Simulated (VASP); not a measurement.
Runs of VASP 6.6.1 on BaTiO3. The structure is that of space group Pm-3m (No. 221), or close to it. The cells are those of the table. 

```tsv
cell	gap on the mesh (eV)	pressure (GPa)
a = 3.890, b = 3.890, c = 4.028 Å, 5 atoms	1.71	7.5
a = 3.930, b = 3.930, c = 3.994 Å, 5 atoms	(a)	(b)
a = 3.851, b = 3.851, c = 4.041 Å, 5 atoms	1.71	11.6
a = 4.010, b = 4.010, c = 3.943 Å, 5 atoms	1.69	-0.3
```

Alike in all rows: task single point; level PBEsol; potentials or basis VASP PAW PBE potentials, release 64 (Ba_sv, Ti_sv, O); no spin polarisation; k mesh 8 × 8 × 8; cutoff (eV) 520; smearing gaussian 0.02 eV.

Question: Estimate the missing entries.

Answer: (a) 1.73; (b) 4.8.

Caveats: the PAW data sets were made with another functional, which shifts forces and pressure a little; spin-orbit coupling is left out, which moves the levels of the heavy elements; the stress differs along the axes, from 2 to 10 GPa (at least some runs); the cell stands under pressure (at least some runs); the stress differs along the axes, from 4 to 16 GPa (at least some runs).

A k mesh can miss the band edges, and the runs leave out spin-orbit coupling on Ba.

Time and hardware: 4 timed runs behind this (PBEsol single point; inputs of 5 atoms) took 50 to 62 s of wall time each, on one MPI rank of Intel Xeon 6975P-C (Granite Rapids). Launch command: `mpirun -np 1 vasp_std > vasp.out`. The hosts were shared with other jobs, which can slow a run.
